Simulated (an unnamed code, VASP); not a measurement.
# One calculation of HgH3, two programs

```xyz
4
Lattice="2.8465 0.0000 0.0000 -1.4233 2.4652 0.0000 0.0000 0.0000 8.9816" Properties=species:S:1:pos:R:3 pbc="T T T"
Hg    0.0000    0.0000    0.0000
H     0.0000    0.0000    4.4908
H     1.4233    0.8217    2.2972
H     1.4233    0.8217    6.6845
```

Change from the starting cell: species swapped into the Tb3Pr type (P-6m2, No. 187).

Alike in both runs: task relaxation of cell and atoms; functional PBE; k mesh 6 × 6 × 2; occupations gaussian, width 0.1 eV; no spin polarisation.

|  | VASP | unnamed code |
| --- | --- | --- |
| version | VASP 6.6.1 | unnamed code |
| potentials or method | VASP PAW PBE potentials, release 64 (Hg, H), cutoff 600 eV | scalar-relativistic, plane waves, PAW |
| valence electrons in the cell | 15 | 23 |

The unnamed code gave:

```
gap on the k mesh at the Fermi level, each at its own relaxed structure (eV) : none
relaxed volume (Å³/atom)                                                     : 20.61
relaxed cell length with the largest relative difference (Å)                 : 5.083
```

**Question.** Which values does VASP return?

**Answer.** gap on the k mesh at the Fermi level, each at its own relaxed structure (eV): none; relaxed volume (Å³/atom): 10.01; relaxed cell length with the largest relative difference (Å): 3.061.

A gap of «none» marks a metal or a gap that the smearing closes. One of these differences is far larger than is usual between the two programs; its cause wasn't traced. VASP's potentials hold 15 valence electrons a cell and the unnamed code's 23, so a difference there can come from the potentials and not from the codes.

The k mesh is coarse, so the values compare programs but aren't converged. Neither program's run includes spin-orbit coupling. Noted on VASP's run: the volume moved by over 15 %.

Run times:

|  | VASP | unnamed code |
| --- | --- | --- |
| wall time | not given | 37 s |
| run on | 1 core | 1 thread |
| processor | AMD EPYC 7R13 | Intel Xeon Platinum 8488C (Sapphire Rapids) |
| launch command | `mpirun -np 1 vasp_std > vasp.out` | `dft run input.yaml --threads 1 --pin off --max-ram 2560MiB --backend cpu --events-out ev --progress --plain --runs-dir out` |

Each time is that of a single run on a host shared with other jobs, which can slow it. The unnamed code's time covers its whole relaxation, of 42 steps. The unnamed code was a development build. These times show the scale of the cost.
